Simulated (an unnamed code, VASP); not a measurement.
Si2Ge3 in VASP and in the unnamed code

```
CELL_PARAMETERS angstrom
2.95479 0.00000 0.00000
-1.47740 2.55893 0.00000
0.00000 0.00000 23.34190
ATOMIC_POSITIONS crystal
Si 0.33333 0.66667 0.50000
Si 0.66667 0.33333 0.00000
Si 0.66667 0.33333 0.40000
Si 0.66667 0.33333 0.60000
Ge 0.33333 0.66667 0.90000
Ge 0.33333 0.66667 0.10000
Ge 0.33333 0.66667 0.30000
Ge 0.33333 0.66667 0.70000
Ge 0.66667 0.33333 0.20000
Ge 0.66667 0.33333 0.80000
```

Alike in both runs: task relaxation of cell and atoms; functional PBE; k mesh 6 × 6 × 1; occupations gaussian, width 0.1 eV; no spin polarisation.

```csv
,VASP,unnamed code
version,VASP 6.6.1,unnamed code
potentials or method,"VASP PAW PBE potentials, release 64 (Si, Ge_d)","scalar-relativistic, plane waves, PAW"
plane-wave cutoff (eV),600,420
valence electrons in the cell,100,100
```

The unnamed code gave:

| Item | Value |
| --- | --- |
| gap on the k mesh at the Fermi level, each at its own relaxed structure (eV) | none |
| relaxed volume (Å³/atom) | 17.50 |
| relaxed length of the cell vector where the two differ most in proportion (Å) | 22.263 |

Q: Which values does VASP return?

A: gap on the k mesh at the Fermi level, each at its own relaxed structure (eV): none; relaxed volume (Å³/atom): 17.80; relaxed length of the cell vector where the two differ most in proportion (Å): 21.193.

A gap of «none» marks a metal or a gap that the smearing closes. One of these differences is far larger than is usual between the two programs; its cause wasn't traced.

The k mesh is coarse, so the values compare programs but aren't converged.

Cost of the runs:

- unnamed code: 59 s of wall time on 1 thread of an Intel Xeon at 2.7 GHz, started by `dft run input.yaml --threads 1 --pin off --max-ram 2560MiB --backend cpu --events-out ev --progress --plain --runs-dir out`.

Each run was timed once on a host shared with other jobs, which can slow it. The unnamed code's time covers its whole relaxation, of 7 steps. The unnamed code was a development build. These times show the scale of the cost.
